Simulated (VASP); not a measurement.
# Li4NbO5 (a cell with a defect) in VASP: a series of runs

Runs on Li4NbO5 (a cell with a defect). Level: PBE. Tasks: single point.

Everything below comes from runs of VASP 6.6.1. Logs are shortened: lines on timing, memory, paths and dates and some standing lists are left out, and cuts for length are marked.

**1. The cell of the first run**

The cell holds a defect, 10 atoms: a = 5.690 Å, b = 5.690 Å, c = 5.690 Å, α = 94.81°, β = 94.81°, γ = 146.33°.

**2. Single point, PBE**

Input file INCAR:

```
SYSTEM = Li4NbO5
ALGO     = Normal         ! electronic algorithm
EDIFF    = 1E-6           ! SCF threshold, eV
ENCUT    = 650            ! plane-wave cutoff, eV
GGA      = PE             ! functional
GGA_COMPAT= .FALSE.      
ISIF     = 2              ! what is computed and relaxed
ISMEAR   = 0              ! smearing method
LASPH    = .TRUE.         ! aspherical terms in the spheres
LCHARG   = .FALSE.        ! write CHGCAR
LREAL    = .FALSE.        ! projectors in reciprocal space
LWAVE    = .FALSE.        ! write WAVECAR
NBANDS   = 38             ! bands
NELECT   = 57.0         
NELM     = 120            ! most SCF steps
PREC     = Accurate       ! precision mode
SIGMA    = 0.05           ! smearing width, eV
```

Input file KPOINTS:

```
k-points
0
G
  8 8 8
  0 0 0
```

Input file POSCAR:

```
Li4NbO5
1.0
   -3.8511876478      3.8511876478      1.6478617650
    3.8511876478     -3.8511876478      1.6478617650
    3.8511876478      3.8511876478     -1.6478617650
Li Nb O
4 1 5
Direct
    0.3340188153      0.1578391986      0.4918580139
    0.8421608014      0.3340188153      0.1761796167
    0.1578391986      0.6659811847      0.8238203833
    0.6659811847      0.8421608014      0.5081419861
    0.0000000000      0.0000000000      0.0000000000
    0.7594283594      0.0788716348      0.8382999942
    0.9211283652      0.7594283594      0.6805567246
    0.0788716348      0.2405716406      0.3194432754
    0.2405716406      0.9211283652      0.1617000058
    0.8816940608     -0.4659811847     -0.5842871239
```

Potentials or basis: VASP PAW PBE potentials, release 64 (Li_sv, Nb_sv, O).

On the command line:

```console
$ cat potpaw_PBE.64/Li_sv/POTCAR potpaw_PBE.64/Nb_sv/POTCAR potpaw_PBE.64/O/POTCAR > POTCAR
$ mpirun -np 1 vasp_std > vasp.out
```

OUTCAR:

```text
SYSTEM = Li4NbO5
   EDIFF = 1E-6
   ENCUT = 650
   GGA = PE
   ISIF = 2
   ISMEAR = 0
   LASPH = .TRUE.
   LREAL = .FALSE.
   NELECT = 57.0
   NELM = 120
   PREC = Accurate

 ion  position               nearest neighbor table
   1  0.334  0.158  0.492-  10 1.94  10 1.94   7 1.94   7 1.94   9 1.96   8 2.07   4 2.53   4 2.53

   2  0.842  0.334  0.176-  10 1.57   9 1.94   9 1.94   8 1.96   6 2.07   3 2.53   3 2.53
   3  0.158  0.666  0.824-   6 1.94   6 1.94   7 1.96   9 2.07   2 2.53   2 2.53
   4  0.666  0.842  0.508-   8 1.94   8 1.94   6 1.96   7 2.07   1 2.53   1 2.53
   5  0.000  0.000  0.000-   7 1.95   8 1.95   6 1.95   9 1.95
   6  0.759  0.079  0.838-   3 1.94   3 1.94   5 1.95   4 1.96   2 2.07
   7  0.921  0.759  0.681-  10 1.76   1 1.94   1 1.94   5 1.95   3 1.96   4 2.07
   8  0.079  0.241  0.319-   4 1.94   4 1.94   5 1.95   2 1.96   1 2.07
   9  0.241  0.921  0.162-   2 1.94   2 1.94   5 1.95   1 1.96   3 2.07
  10  0.882  0.534  0.416-   2 1.57   7 1.76   1 1.94   1 1.94

  LATTYP: Found a body centered tetragonal cell.
 ALAT       =     7.7023752956
 C/A-ratio  =     0.4278840492

  Lattice vectors:

 A1 = (  -3.8511876478,   3.8511876478,   1.6478617650)
 A2 = (   3.8511876478,  -3.8511876478,   1.6478617650)
 A3 = (   3.8511876478,   3.8511876478,  -1.6478617650)

Analysis of symmetry for initial positions (statically):
=====================================================================
 Subroutine PRICEL returns:
 Original cell was already a primitive cell.

 Routine SETGRP: Setting up the symmetry group for a
 body centered tetragonal supercell.

 Subroutine GETGRP returns: Found  2 space group operations
 (whereof  2 operations were pure point group operations)
 out of a pool of 16 trial point group operations.

The static configuration has the point symmetry C_1h.

Analysis of symmetry for dynamics (positions and initial velocities):
=====================================================================
 Subroutine PRICEL returns:
 Original cell was already a primitive cell.

 Routine SETGRP: Setting up the symmetry group for a
 body centered tetragonal supercell.

 Subroutine GETGRP returns: Found  2 space group operations
 (whereof  2 operations were pure point group operations)
 out of a pool of 16 trial point group operations.

The dynamic configuration has the point symmetry C_1h.

 Subroutine INISYM returns: Found  2 space group operations
 (whereof  2 operations are pure point group operations),
 and found     1 'primitive' translations

----------------------------------------------------------------------------------------

                                     Primitive cell

  volume of cell :      97.7620

  direct lattice vectors                    reciprocal lattice vectors
    -3.851187648  3.851187648  1.647861765     0.000000000  0.129830080  0.303423510
     3.851187648 -3.851187648  1.647861765     0.129830080  0.000000000  0.303423510
     3.851187648  3.851187648 -1.647861765     0.129830080  0.129830080  0.000000000

  length of vectors
     5.690232069  5.690232069  5.690232069     0.330032840  0.330032840  0.183607460

  position of ions in fractional coordinates (direct lattice)
     0.334018815  0.157839199  0.491858014
     0.842160801  0.334018815  0.176179617
     0.157839199  0.665981185  0.823820383
     0.665981185  0.842160801  0.508141986
     0.000000000  0.000000000  0.000000000
     0.759428359  0.078871635  0.838299994
     0.921128365  0.759428359  0.680556725
     0.078871635  0.240571641  0.319443275
     0.240571641  0.921128365  0.161700006
     0.881694061  0.534018815  0.415712876

  ion indices of the primitive-cell ions
   primitive index   ion index
                 1           1
                 2           2
                 3           3
                 4           4
                 5           5
                 6           6
                 7           7
                 8           8
                 9           9
                10          10

----------------------------------------------------------------------------------------

 KPOINTS: k-points

Automatic generation of k-mesh.
 Grid dimensions read from file:
 generate k-points for:    8    8    8

 Generating k-lattice:

  Cartesian coordinates                     Fractional coordinates (reciprocal lattice)
     0.000000000  0.016228760  0.037927939     0.125000000  0.000000000  0.000000000
     0.016228760  0.000000000  0.037927939     0.000000000  0.125000000  0.000000000
     0.016228760  0.016228760  0.000000000     0.000000000  0.000000000  0.125000000

  Length of vectors
     0.041254105  0.041254105  0.022950932

  Shift w.r.t. Gamma in fractional coordinates (k-lattice)
     0.000000000  0.000000000  0.000000000

 Subroutine IBZKPT returns following result:
 ===========================================

 Found    150 irreducible k-points:

 Following reciprocal coordinates:
            Coordinates               Weight
  0.000000  0.000000  0.000000      1.000000
  0.125000  0.000000 -0.000000      4.000000
  0.125000  0.000000 -0.125000      4.000000
  0.250000  0.000000 -0.000000      4.000000
  0.250000  0.000000 -0.250000      4.000000
  0.375000  0.000000 -0.000000      4.000000
[... 16 lines left out ...]
  0.000000  0.375000  0.500000      4.000000
 -0.375000  0.125000  0.000000      4.000000
 [... further k-points ...]
   k-points           NKPTS =    150   k-points in BZ     NKDIM =    150   number of bands    NBANDS=     38
   number of dos      NEDOS =    301   number of ions     NIONS =     10
   total plane-waves  NPLWV = 110592
   dimension x,y,z NGX =    48 NGY =   48 NGZ =   48
   dimension x,y,z NGXF=    96 NGYF=   96 NGZF=   96
   ions per type =               4   1   5
   NGX,Y,Z   is equivalent  to a cutoff of  14.02, 14.02, 14.02 a.u.
   NGXF,Y,Z  is equivalent  to a cutoff of  28.05, 28.05, 28.05 a.u.
 SYSTEM =  Li4NbO5
   PREC   = accura    normal or accurate (medium, high low for compatibility)
   ISTART =      0    job   : 0-new  1-cont  2-samecut
   ICHARG =      2    charge: 1-file 2-atom 10-const
   ISPIN  =      1    spin polarized calculation?
   LNONCOLLINEAR =      F non collinear calculations
   LSORBIT =      F    spin-orbit coupling
   LASPH  =      T    aspherical Exc in radial PAW
   ENCUT  =  650.0 eV  47.77 Ry    6.91 a.u.  11.83 11.83 11.83*2*pi/ulx,y,z
   NELM   =    120;   NELMIN=  2; NELMDL= -5     # of ELM steps
   EDIFF  = 0.1E-05   stopping-criterion for ELM
   LREAL  =      F    real-space projection
   EDIFFG = 0.1E-04   stopping-criterion for IOM
   NSW    =      0    number of steps for IOM
   IBRION =     -1    ionic relax: 0-MD 1-quasi-New 2-CG
   NFREE  =      0    steps in history (QN), initial steepest desc. (CG)
   ISIF   =      2    stress and relaxation
   ISYM   =      2    0-nonsym 1-usesym 2-fastsym
   POTIM  = 0.5000    time-step for ionic-motion
   TEBEG  =    0.0;   TEEND  =   0.0 temperature during run
   PSTRESS=    0.0 pullay stress
   NELECT =      57.0000    total number of electrons
   NUPDOWN=      -1.0000    fix difference up-down
   EMIN   =  10.00;   EMAX   =-10.00  energy-range for DOS
   EFERMI =   0.00;   METHOD = LEGACY
   ISMEAR =     0;   SIGMA  =   0.05  broadening in eV -4-tet -1-fermi 0-gaus
   EFERMI_NEDOS =   21; number of points for ismear=-14 and -15
   IALGO  =     38    algorithm
   IMIX   =      4    mixing-type and parameters
     AMIX     =   0.40;   BMIX     =  1.00
     AMIX_MAG =   1.60;   BMIX_MAG =  1.00
  volume/ion in A,a.u.               =       9.78        65.97
  Fermi-wavevector in a.u.,A,eV,Ry     =   1.367655  2.584492 25.449410  1.870479
  Thomas-Fermi vector in A             =   2.493688
   LORBIT       =      0    0 simple, 1 ext, 2 COOP (PROOUT), +10 PAW based schemes
   GGA     = PE    functional components
   LHFCALC =     F    Hartree Fock is set to
   AEXX    =    0.0000 exact exchange contribution
   IVDW    =     0    specifies the selected vdW correction
   LEPSILON=     F    determine dielectric tensor
   LRPA    =     F    only Hartree local field effects (RPA)
 non-spin polarized calculation
 Gauss-broadening in eV      SIGMA  =   0.05
  energy-cutoff  :      650.00
  volume of cell :       97.76
 maximum number of plane-waves:      3708
   NGX = 23   NGY = 23   NGZ = 23

 number of electron      57.0000011 magnetization

 Free energy of the ion-electron system (eV)
  ---------------------------------------------------
  ext. energy  EPLUGINS =         0.00000000
  ---------------------------------------------------
  free energy    TOTEN  =       -48.01045127 eV

  energy without entropy =      -48.00094876  energy(sigma->0) =      -48.00570001

 E-fermi :   6.1311     XC(G=0): -10.5574

 val. band max:        6.1308028196   @ k =  -0.2500  -0.2500   0.2500
 cond. band min:       6.1328488002   @ k =  -0.1250  -0.1250   0.5000
 fundamental gap:      0.0020459806
 Fermi energy:         6.1310561176

 k-point     1 :       0.0000    0.0000    0.0000
  band No.  band energies     occupation
      1     -50.5739      2.00000
      2     -41.3657      2.00000
      3     -41.0439      2.00000
      4     -40.1778      2.00000
      5     -39.7790      2.00000
      6     -27.1163      2.00000
[... 30 lines left out ...]
     37      12.6878      0.00000
     38      13.5248      0.00000

 k-point     2 :       0.1250    0.0000   -0.0000
  band No.  band energies     occupation
      1     -50.5713      2.00000
      2     -41.3649      2.00000
      3     -41.0431      2.00000
      4     -40.1768      2.00000
      5     -39.7783      2.00000
      6     -27.1125      2.00000
[... 30 lines left out ...]
     37      12.6831      0.00000
     38      13.4357      0.00000
[... 859 lines left out ...]
     37      13.2339      0.00000
     38      13.4039      0.00000

 k-point    24 :      -0.3750    0.1250    0.0000
  band No.  band energies     occupation
      1     -50.5648      2.00000
      2     -41.3631      2.00000
      3     -41.0413      2.00000
      4     -40.1745      2.00000
      5     -39.7768      2.00000
      6     -27.1033      2.00000
[... 30 lines left out ...]
     37      12.8346      0.00000
     38      13.1708      0.00000

 [... further k-points ...]

------------------------ aborting loop because EDIFF is reached ----------------------------------------

  FORCE on cell =-STRESS in cart. coord.  units (eV):
  Direction    XX          YY          ZZ          XY          YZ          ZX
  --------------------------------------------------------------------------------------
  -------------------------------------------------------------------------------------
  Total       38.7727717     23.2781295     20.4996884      5.2637897      0.0000000      0.0000000
  in kB      635.4293966    381.4947216    335.9601093     86.2658658      0.0000000      0.0000000
  external PRESSURE =     450.9614092 kB  Pullay stress =       0.0000000 kB

 VOLUME and BASIS-vectors are now :
 -----------------------------------------------------------------------------
  energy-cutoff  :      650.00
  volume of cell :       97.76
      direct lattice vectors                 reciprocal lattice vectors
    -3.851187648  3.851187648  1.647861765     0.000000000  0.129830080  0.303423510
     3.851187648 -3.851187648  1.647861765     0.129830080  0.000000000  0.303423510
     3.851187648  3.851187648 -1.647861765     0.129830080  0.129830080  0.000000000

 POSITION                                       TOTAL-FORCE (eV/Angst)
 -----------------------------------------------------------------------------------
      1.21574      2.57274      0.00000        -1.021723      0.186021      0.000000
     -1.27845      2.63545      1.64786        -2.094026     -0.330479      0.000000
      5.12964      1.21574      0.00000        -0.258156     -0.559006      0.000000
      2.63545      1.27845      1.64786         0.128620     -0.274421      0.000000
      0.00000      0.00000      0.00000        -1.524547      2.071791      0.000000
      0.60750      5.84940      0.00000         0.704335     -1.899378     -0.000000
      1.99821      3.24369      1.64786         7.022503      0.495893     -0.000000
      1.85297      0.60750      0.00000         0.822766      0.918673      0.000000
      3.24369     -1.99821      1.64786        -2.912054     -2.912101     -0.000000
      0.26203      2.93995      1.64786        -0.867718      2.303007      0.000000
 -----------------------------------------------------------------------------------
    total drift:                               -0.000243     -0.000405     -0.000004

  FREE ENERGIE OF THE ION-ELECTRON SYSTEM (eV)
  ---------------------------------------------------
  free  energy   TOTEN  =       -48.0104512656 eV

  energy  without entropy=      -48.0009487555  energy(sigma->0) =      -48.00570001
```

Wall time 43 min (1 thread of Intel Xeon 8259CL, shared host); peak memory 0.76 GiB.

What came out:

- Free energy: -48.0105 eV
- Largest force: 7.040 eV/Å

Forces on the atoms (eV/Å):
```
Li  -1.022  0.186  0.000
Li  -2.094 -0.330  0.000
Li  -0.258 -0.559  0.000
Li   0.129 -0.274  0.000
Nb  -1.525  2.072  0.000
O    0.704 -1.899  0.000
O    7.023  0.496  0.000
O    0.823  0.919  0.000
O   -2.912 -2.912  0.000
O   -0.868  2.303  0.000
```

Caveat: the cell carries a net charge on a neutralising background, which shifts energy and pressure; the cell is charged against a uniform background, so pressure and absolute levels hang on convention; an odd number of electrons without spin polarisation forces a metal; a magnetic or distorted state may lie lower.

**3. Single point, PBE**

Input file INCAR:

```
PREC = Accurate ; ENCUT = 650
EDIFF = 1E-6 ; ISMEAR = 0
SIGMA = 0.05 ; LREAL = F
LASPH = T ; NELM = 120
ALGO = Normal ; ISIF = 2
LWAVE = F ; LCHARG = T
GGA = PE ; LELF = T
LVHAR = T ; NBANDS = 38
NELECT = 57.0 ; GGA_COMPAT = F
```

Input file KPOINTS:

```
regular mesh
0
Gamma
  8 8 8
```

Edit POSCAR of step 2 so:

```diff
@@ -17,2 +17,2 @@
     0.2405716406      0.9211283652      0.1617000058
-    0.8816940608     -0.4659811847     -0.5842871239
+    0.3816940608     -0.5659811847     -0.1842871239
```

Potentials or basis: VASP PAW PBE potentials, release 64 (Li_sv, Nb_sv, O).

On the command line:

```console
$ cat potpaw_PBE.64/Li_sv/POTCAR potpaw_PBE.64/Nb_sv/POTCAR potpaw_PBE.64/O/POTCAR > POTCAR
$ mpirun -np 1 vasp_std > vasp.out
```

Wall time 35 min (1 thread of Intel Xeon 8259CL, shared host); peak memory 0.76 GiB.

The run converged. Its results:

* Free energy: -50.8276 eV
* Largest force: 6.391 eV/Å

Forces on the atoms (eV/Å):
```
Li   0.620  0.250  0.000
Li  -0.225 -0.053  0.000
Li  -0.214 -0.001  0.000
Li   0.234  0.617  0.000
Nb  -1.531 -3.101  0.000
O    3.924 -4.286  0.000
O   -6.388  0.184  0.000
O    2.529  0.186  0.000
O   -1.109  2.921  0.000
O    2.161  3.282  0.000
```

Levels at points of the mesh, in eV from the Fermi level:
```csv
k point,band 25,band 26,band 27,band 28,band 29,band 30,band 31,band 32,band 33,band 34
"(0.00, 0.00, 0.00)",-4.81,-4.54,-3.71,-3.11,-0.15,0.35,0.63,1.38,3.49,3.50
"(0.50, 0.00, 0.00)",-4.86,-4.29,-4.23,-2.29,-0.29,0.21,0.96,2.36,2.75,3.49
"(0.50, 0.00, 0.50)",-4.75,-4.44,-4.21,-2.30,-0.32,0.25,1.00,2.27,2.44,3.82
"(0.50, 0.50, 0.00)",-4.83,-4.44,-4.12,-3.30,-0.14,0.38,1.02,1.16,3.42,3.94
"(0.00, 0.00, 0.50)",-4.88,-4.72,-3.64,-3.01,0.09,0.31,0.72,1.35,3.49,3.66
"(0.50, 0.50, 0.50)",-4.74,-4.64,-4.01,-3.15,-0.46,0.34,0.38,1.60,3.58,3.78
```

Caveat: the cell carries a net charge on a neutralising background, which shifts energy and pressure; the cell is charged against a uniform background, so pressure and absolute levels hang on convention; an odd number of electrons without spin polarisation forces a metal; a magnetic or distorted state may lie lower.
